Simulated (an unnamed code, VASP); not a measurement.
## SiO3 in VASP and in the unnamed code

INCAR

```
ALGO = Normal ; EDIFF = 1E-6
ENCUT = 600 ; GGA = PE
GGA_COMPAT = F ; ISIF = 2
ISMEAR = 0 ; ISPIN = 2
LASPH = T ; LCHARG = F
LORBIT = 11 ; LREAL = F
LWAVE = F ; MAGMOM = 0 0 1 1 1 1 1 1
NBANDS = 36 ; NELM = 200
PREC = Accurate ; SIGMA = 0.1
```

KPOINTS

```
k-points
0
Gamma
  6 4 4
```

File POSCAR:

```
SiO3
1.0
    3.7897892312      0.0000000000      0.0000000000
    0.0000000000      4.7141065769      0.0000000000
    0.0000000000      0.0000000000      3.9880460499
Si O
2 6
Direct
    0.0000000000      0.0000000000      0.6700000000
    0.5000000000      0.5000000000      0.3300000000
    0.0000000000      0.2500000000      0.1670000000
    0.0000000000      0.7500000000      0.1670000000
    0.5000000000      0.7500000000      0.8330000000
    0.5000000000      0.2500000000      0.8330000000
    0.5000000000      0.0000000000      0.3300000000
    0.0000000000      0.5000000000      0.6700000000
```

Input for the unnamed code:

```yaml
crystal:
  lattice:
    - [3.7897892312, 0.0, 0.0]
    - [0.0, 4.7141065769, 0.0]
    - [0.0, 0.0, 3.9880460499]
  atoms:
    - { symbol: Si, position: [0.0, 0.0, 0.67] }
    - { symbol: Si, position: [0.5, 0.5, 0.33] }
    - { symbol: O, position: [0.0, 0.25, 0.167], spin: 1.0 }
    - { symbol: O, position: [0.0, 0.75, 0.167], spin: 1.0 }
    - { symbol: O, position: [0.5, 0.75, 0.833], spin: 1.0 }
    - { symbol: O, position: [0.5, 0.25, 0.833], spin: 1.0 }
    - { symbol: O, position: [0.5, 0.0, 0.33], spin: 1.0 }
    - { symbol: O, position: [0.0, 0.5, 0.67], spin: 1.0 }
basis:
  ecutwfc: 420
kpoints:
  mp_grid: { grid: [6, 4, 4] }
hamiltonian:
  xc: pbe
scf:
  occupations: { method: gaussian, width: 0.1 }
  lower_state_search: "off"
output:
  forces: true
  stress: true
  eigenvalues: true
  populations: true
magnetization:
  spin_polarized: true
```

Alike in both runs: task single point; functional PBE; k mesh 6 × 4 × 4; occupations gaussian, width 0.1 eV; collinear spin.

|  | VASP | unnamed code |
| --- | --- | --- |
| version | VASP 6.6.1 | unnamed code |
| potentials or method | VASP PAW PBE potentials, release 64 (Si, O) | scalar-relativistic, plane waves, PAW |
| plane-wave cutoff (eV) | 600 | 420 |
| valence electrons in the cell | 44 | 44 |

|  | VASP | unnamed code | unnamed code less VASP |
| --- | --- | --- | --- |
| gap on the k mesh at the Fermi level (eV) | none | none | - |
| pressure (GPa) | -14.2 | -14.1 | +0.10 |
| traceless stress, the component that is largest in VASP (GPa) | -5.13 | -5.13 | 0.000 |
| rms of the force components (eV/Å) | 0.754 | 0.759 | +0.0045 |
| net moment per atom (μB) | 0.52 | 0.52 | -0.001 |
| size of the moment on the site where the two differ most (μB) | 0.66 | 0.73 | +0.072 |

Site moments also hang on the region over which each program counts them. Atom by atom the forces differ by 0.007 eV/Å (rms over components). A gap of «none» marks a metal or a gap that the smearing closes.

The k mesh is coarse, so the values compare programs but aren't converged.

Cost of the runs:

- unnamed code: 7.9 s of wall time on 1 thread of an Intel Xeon 6975P-C (Granite Rapids), started by `dft run input.yaml --threads 1 --pin off --max-ram 2560MiB --backend cpu --events-out ev --progress --plain --runs-dir out`.

Each run was timed once on a host shared with other jobs, which can slow it. A run may also have computed things that aren't shown. The unnamed code was a development build. These times show the scale of the cost.
